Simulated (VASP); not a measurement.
# Li3ZrO (Pm-3m) in VASP: notebook

The runs below take Li3ZrO through relaxation of cell and atoms, single point, with PBE.

All numbers are computed with VASP 6.6.1; they aren't measurements. Logs are shortened: lines on timing, memory, paths and dates and some standing lists are left out, and cuts for length are marked.

## 1. The cell of the first run

Symmetry: Pm-3m, No. 221, cubic system. Conventional cell: a = 3.850 Å, b = 3.850 Å, c = 3.850 Å, α = 90.00°, β = 90.00°, γ = 90.00°. Within 2.6 Å of Li (site symmetry 4/mmm) lie 2 O at 1.93 Å. Zr (site symmetry m-3m) has 12 Li at 2.72 Å and 8 O at 3.33 Å within 3.6 Å. O (site symmetry m-3m) has 6 Li at 1.93 Å within 2.6 Å.

## 2. Relaxation of cell and atoms, PBE

Contents of INCAR:

```
SYSTEM = Li3ZrO
ALGO = Normal
EDIFF = 1E-7
EDIFFG = -0.08
ENCUT = 750
GGA = PE
GGA_COMPAT = .False.
IBRION = 2
ISIF = 3
ISMEAR = 0
LASPH = .True.
LCHARG = .False.
LREAL = .False.
LWAVE = .False.
NELM = 120
NELMIN = 4
NSW = 36
PREC = Accurate
SIGMA = 0.2
```

Contents of KPOINTS:

```
k-points
0
Gamma
  4 4 4
  0 0 0
```

Contents of POSCAR:

```
Li3ZrO
1.0
    3.8500000000      0.0000000000      0.0000000000
    0.0000000000      3.8500000000      0.0000000000
    0.0000000000      0.0000000000      3.8500000000
Li Zr O
3 1 1
Direct
    0.5000000000      0.0000000000      0.5000000000
    0.0000000000      0.5000000000      0.5000000000
    0.5000000000      0.5000000000      0.0000000000
    0.0000000000      0.0000000000      0.0000000000
    0.5000000000      0.5000000000      0.5000000000
```

Potentials or basis: VASP PAW PBE potentials, release 64 (Li_sv, Zr_sv, O).

On the command line:

```
$ cat potpaw_PBE.64/Li_sv/POTCAR potpaw_PBE.64/Zr_sv/POTCAR potpaw_PBE.64/O/POTCAR > POTCAR
$ mpirun -np 1 vasp_std > vasp.out
```

OUTCAR:

```text
SYSTEM = Li3ZrO
   EDIFF = 1E-7
   EDIFFG = -0.08
   ENCUT = 750
   GGA = PE
   IBRION = 2
   ISIF = 3
   ISMEAR = 0
   LASPH = .True.
   LREAL = .False.
   NELM = 120
   NELMIN = 4
   NSW = 36
   PREC = Accurate

 ion  position               nearest neighbor table
   1  0.500  0.000  0.500-   5 1.93   5 1.93   4 2.72   4 2.72   4 2.72   4 2.72
   2  0.000  0.500  0.500-   5 1.93   5 1.93   4 2.72   4 2.72   4 2.72   4 2.72
   3  0.500  0.500  0.000-   5 1.93   5 1.93   4 2.72   4 2.72   4 2.72   4 2.72
   4  0.000  0.000  0.000-   1 2.72   2 2.72   3 2.72   1 2.72   2 2.72   2 2.72   3 2.72   2 2.72
                             1 2.72   3 2.72   1 2.72   3 2.72
   5  0.500  0.500  0.500-   1 1.93   2 1.93   3 1.93   3 1.93   1 1.93   2 1.93

  LATTYP: Found a simple cubic cell.
 ALAT       =     3.8500000000

  Lattice vectors:

 A1 = (   3.8500000000,   0.0000000000,   0.0000000000)
 A2 = (   0.0000000000,   3.8500000000,   0.0000000000)
 A3 = (   0.0000000000,   0.0000000000,   3.8500000000)

Analysis of symmetry for initial positions (statically):
=====================================================================
 Subroutine PRICEL returns:
 Original cell was already a primitive cell.

 Routine SETGRP: Setting up the symmetry group for a
 simple cubic supercell.

 Subroutine GETGRP returns: Found 48 space group operations
 (whereof 48 operations were pure point group operations)
 out of a pool of 48 trial point group operations.

The static configuration has the point symmetry O_h .

Analysis of symmetry for dynamics (positions and initial velocities):
=====================================================================
 Subroutine PRICEL returns:
 Original cell was already a primitive cell.

 Routine SETGRP: Setting up the symmetry group for a
 simple cubic supercell.

 Subroutine GETGRP returns: Found 48 space group operations
 (whereof 48 operations were pure point group operations)
 out of a pool of 48 trial point group operations.

The dynamic configuration has the point symmetry O_h .

 Subroutine INISYM returns: Found 48 space group operations
 (whereof 48 operations are pure point group operations),
 and found     1 'primitive' translations

----------------------------------------------------------------------------------------

                                     Primitive cell

  volume of cell :      57.0666

  direct lattice vectors                    reciprocal lattice vectors
     3.850000000  0.000000000  0.000000000     0.259740260  0.000000000  0.000000000
     0.000000000  3.850000000  0.000000000     0.000000000  0.259740260  0.000000000
     0.000000000  0.000000000  3.850000000     0.000000000  0.000000000  0.259740260

  length of vectors
     3.850000000  3.850000000  3.850000000     0.259740260  0.259740260  0.259740260

  position of ions in fractional coordinates (direct lattice)
     0.500000000  0.000000000  0.500000000
     0.000000000  0.500000000  0.500000000
     0.500000000  0.500000000  0.000000000
     0.000000000  0.000000000  0.000000000
     0.500000000  0.500000000  0.500000000

  ion indices of the primitive-cell ions
   primitive index   ion index
                 1           1
                 2           2
                 3           3
                 4           4
                 5           5

----------------------------------------------------------------------------------------

 KPOINTS: k-points

Automatic generation of k-mesh.
 Grid dimensions read from file:
 generate k-points for:    4    4    4

 Generating k-lattice:

  Cartesian coordinates                     Fractional coordinates (reciprocal lattice)
     0.064935065  0.000000000  0.000000000     0.250000000  0.000000000  0.000000000
     0.000000000  0.064935065  0.000000000     0.000000000  0.250000000  0.000000000
     0.000000000  0.000000000  0.064935065     0.000000000  0.000000000  0.250000000

  Length of vectors
     0.064935065  0.064935065  0.064935065

  Shift w.r.t. Gamma in fractional coordinates (k-lattice)
     0.000000000  0.000000000  0.000000000

 Subroutine IBZKPT returns following result:
 ===========================================

 Found     10 irreducible k-points:

 Following reciprocal coordinates:
            Coordinates               Weight
  0.000000  0.000000  0.000000      1.000000
  0.250000  0.000000  0.000000      6.000000
  0.500000  0.000000  0.000000      3.000000
  0.250000  0.250000  0.000000     12.000000
  0.500000  0.250000  0.000000     12.000000
  0.500000  0.500000  0.000000      3.000000
  0.250000  0.250000  0.250000      8.000000
  0.500000  0.250000  0.250000     12.000000
  0.500000  0.500000  0.250000      6.000000
  0.500000  0.500000  0.500000      1.000000
   k-points           NKPTS =     10   k-points in BZ     NKDIM =     10   number of bands    NBANDS=     17
   number of dos      NEDOS =    301   number of ions     NIONS =      5
   total plane-waves  NPLWV =  46656
   dimension x,y,z NGX =    36 NGY =   36 NGZ =   36
   dimension x,y,z NGXF=    72 NGYF=   72 NGZF=   72
   ions per type =               3   1   1
   NGX,Y,Z   is equivalent  to a cutoff of  15.55, 15.55, 15.55 a.u.
   NGXF,Y,Z  is equivalent  to a cutoff of  31.09, 31.09, 31.09 a.u.
 SYSTEM =  Li3ZrO
   PREC   = accura    normal or accurate (medium, high low for compatibility)
   ISTART =      0    job   : 0-new  1-cont  2-samecut
   ICHARG =      2    charge: 1-file 2-atom 10-const
   ISPIN  =      1    spin polarized calculation?
   LNONCOLLINEAR =      F non collinear calculations
   LSORBIT =      F    spin-orbit coupling
   LASPH  =      T    aspherical Exc in radial PAW
   ENCUT  =  750.0 eV  55.12 Ry    7.42 a.u.   8.60  8.60  8.60*2*pi/ulx,y,z
   NELM   =    120;   NELMIN=  4; NELMDL= -5     # of ELM steps
   EDIFF  = 0.1E-06   stopping-criterion for ELM
   LREAL  =      F    real-space projection
   EDIFFG = -.8E-01   stopping-criterion for IOM
   NSW    =     36    number of steps for IOM
   IBRION =      2    ionic relax: 0-MD 1-quasi-New 2-CG
   NFREE  =      1    steps in history (QN), initial steepest desc. (CG)
   ISIF   =      3    stress and relaxation
   ISYM   =      2    0-nonsym 1-usesym 2-fastsym
   POTIM  = 0.5000    time-step for ionic-motion
   TEBEG  =    0.0;   TEEND  =   0.0 temperature during run
   PSTRESS=    0.0 pullay stress
   NELECT =      27.0000    total number of electrons
   NUPDOWN=      -1.0000    fix difference up-down
   EMIN   =  10.00;   EMAX   =-10.00  energy-range for DOS
   EFERMI =   0.00;   METHOD = LEGACY
   ISMEAR =     0;   SIGMA  =   0.20  broadening in eV -4-tet -1-fermi 0-gaus
   EFERMI_NEDOS =   21; number of points for ismear=-14 and -15
   IALGO  =     38    algorithm
   IMIX   =      4    mixing-type and parameters
     AMIX     =   0.40;   BMIX     =  1.00
     AMIX_MAG =   1.60;   BMIX_MAG =  1.00
  volume/ion in A,a.u.               =      11.41        77.02
  Fermi-wavevector in a.u.,A,eV,Ry     =   1.275661  2.410650 22.140918  1.627312
  Thomas-Fermi vector in A             =   2.408361
   LORBIT       =      0    0 simple, 1 ext, 2 COOP (PROOUT), +10 PAW based schemes
   GGA     = PE    functional components
   LHFCALC =     F    Hartree Fock is set to
   AEXX    =    0.0000 exact exchange contribution
   IVDW    =     0    specifies the selected vdW correction
   LEPSILON=     F    determine dielectric tensor
   LRPA    =     F    only Hartree local field effects (RPA)
 conjugate gradient relaxation of ions
 non-spin polarized calculation
 Gauss-broadening in eV      SIGMA  =   0.20
  energy-cutoff  :      750.00
  volume of cell :       57.07
 maximum number of plane-waves:      2680
 NGX is ok and might be reduce to    36

--------------------------------------- Ionic step        1  -------------------------------------------

 number of electron      27.0000009 magnetization

 Free energy of the ion-electron system (eV)
  ---------------------------------------------------
  ext. energy  EPLUGINS =         0.00000000
  ---------------------------------------------------
  free energy    TOTEN  =       -20.03138766 eV

  energy without entropy =      -19.92706920  energy(sigma->0) =      -19.97922843

 E-fermi :   6.2449     XC(G=0): -10.3280

 val. band max:        6.2250897261   @ k =   0.2500   0.2500   0.0000
 cond. band min:       6.3640250818   @ k =   0.5000   0.5000   0.2500
 fundamental gap:      0.1389353557
 Fermi energy:         6.2448626026

 k-point     1 :       0.0000    0.0000    0.0000
  band No.  band energies     occupation
      1     -42.9131      2.00000
      2     -39.1786      2.00000
      3     -39.0995      2.00000
      4     -39.0995      2.00000
      5     -20.9466      2.00000
      6     -20.9466      2.00000
[... 9 lines left out ...]
     16       7.9021      0.00000
     17       7.9021      0.00000
[... 239 lines left out ...]
 POSITION                                       TOTAL-FORCE (eV/Angst)
 -----------------------------------------------------------------------------------
      2.01299     -0.00000      2.01299         0.000000     -0.000000      0.000000
     -0.00000      2.01299      2.01299        -0.000000     -0.000000      0.000000
      2.01299      2.01299      0.00000         0.000000      0.000000      0.000000
      0.00000      0.00000      0.00000         0.000000      0.000000      0.000000
      2.01299      2.01299      2.01299        -0.000000     -0.000000      0.000000
 -----------------------------------------------------------------------------------
    total drift:                                0.000000      0.000000      0.000000

  FREE ENERGIE OF THE ION-ELECTRON SYSTEM (eV)
  ---------------------------------------------------
  free  energy   TOTEN  =       -20.4248704157 eV

  energy  without entropy=      -20.3287565646  energy(sigma->0) =      -20.37681349

--------------------------------------- Ionic step        3  -------------------------------------------

 number of electron      27.0000014 magnetization

 Free energy of the ion-electron system (eV)
  ---------------------------------------------------
  ext. energy  EPLUGINS =         0.00000000
  ---------------------------------------------------
  free energy    TOTEN  =       -20.45842530 eV

  energy without entropy =      -20.36447185  energy(sigma->0) =      -20.41144858

 E-fermi :   4.5206     XC(G=0):  -9.4941

 val. band max:        4.4403194107   @ k =   0.5000   0.2500   0.0000
 cond. band min:       4.5397343853   @ k =   0.2500   0.2500   0.0000
 fundamental gap:      0.0994149747
 Fermi energy:         4.5206336206

 k-point     1 :       0.0000    0.0000    0.0000
  band No.  band energies     occupation
      1     -44.9809      2.00000
      2     -40.8527      2.00000
      3     -40.8159      2.00000
      4     -40.8159      2.00000
      5     -22.9811      2.00000
      6     -22.9811      2.00000
[... 9 lines left out ...]
     16       5.8837      0.00000
     17       5.8837      0.00000
[... 200 lines left out ...]
 POSITION                                       TOTAL-FORCE (eV/Angst)
 -----------------------------------------------------------------------------------
      2.06116     -0.00000      2.06116         0.000000     -0.000000      0.000000
     -0.00000      2.06116      2.06116        -0.000000      0.000000      0.000000
      2.06116      2.06116      0.00000         0.000000      0.000000      0.000000
      0.00000      0.00000      0.00000         0.000000      0.000000      0.000000
      2.06116      2.06116      2.06116        -0.000000      0.000000      0.000000
 -----------------------------------------------------------------------------------
    total drift:                                0.000000      0.000000      0.000000

  FREE ENERGIE OF THE ION-ELECTRON SYSTEM (eV)
  ---------------------------------------------------
  free  energy   TOTEN  =       -20.4584252959 eV

  energy  without entropy=      -20.3644718548  energy(sigma->0) =      -20.41144858

 reached required accuracy - stopping structural energy minimisation
```

It took 75 s on 1 thread of Intel Xeon (Emerald Rapids), shared host; peak memory 0.22 GiB.

Results:

| Item | Value |
| --- | --- |
| Free energy | -20.4584 eV |
| Relaxed volume | 14.01 Å³/atom |
| Relaxed cell | a = 4.122 Å, b = 4.122 Å, c = 4.122 Å, α = 90.00°, β = 90.00°, γ = 90.00° |
| Space group after relaxing (to 0.1 Å) | Pm-3m (No. 221) |
| Energy gained by relaxing | 85.4 meV/atom |
| Ionic steps | 3 |
| Pressure after relaxing | -0.6 GPa |
| Band gap on the k mesh | zero (an odd number of electrons rules out a gap without spin polarisation) |

Step by step:
```csv
step,energy change (eV),largest force (eV/Å),pressure (GPa),volume (Å³)
1,0.0000,0.0000,13.30,57.07
2,-0.3935,0.0000,3.09,65.25
3,-0.4270,0.0000,-0.64,70.05
```

Final structure:
```xyz
5
Lattice="4.1223 0.0000 0.0000 0.0000 4.1223 0.0000 0.0000 0.0000 4.1223" Properties=species:S:1:pos:R:3 pbc="T T T"
Li    2.0612    0.0000    2.0612
Li    0.0000    2.0612    2.0612
Li    2.0612    2.0612    0.0000
Zr    0.0000    0.0000    0.0000
O     2.0612    2.0612    2.0612
```

Caveat: the k points lie up to 0.38 Å⁻¹ apart in the final cell, too coarse for converged energies and pressures of a metal; the volume moved by over 15 % at a fixed basis, so the end points are rough.

(Continued in part 2 of 3.)

The gap in the log of VASP goes by the Fermi energy; the results here count the filled bands.